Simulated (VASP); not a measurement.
Crystal: MgSe.

```
Mg Se
1.0
     0.00000    2.97354    2.97354
     2.97354    0.00000    2.97354
     2.97354    2.97354    0.00000
Mg Se
1 1
Direct
  0.00000 0.00000 0.00000
  0.25000 0.25000 0.25000
```

Base run:

* Program: VASP 6.6.1
* Functional: PBE
* Potentials or basis: VASP PAW PBE potentials, release 64 (Mg, Se)
* Cutoff: 600 eV
* k mesh: 6 × 6 × 6
* Occupations: gaussian, width 0.01 eV
* Spin: no spin polarisation

Its results: band gap on the k mesh 2.64 eV, direct; pressure 1.1 GPa.

Problem. The run is repeated on the same cell with these changes: k mesh from 6 × 6 × 6 to 2 × 2 × 2. What comes out?

Solution. Band gap on the k mesh 2.55 eV, direct; pressure 4.3 GPa.

Caveats: some runs use coarse meshes.

Run times: of two timed runs behind this (PBE single point; inputs of 2 atoms), the shorter took 4 s of wall time and the longer 7.7 s, on one MPI rank of Intel Xeon 6975P-C (Granite Rapids). The hosts were shared, so the times are rough.
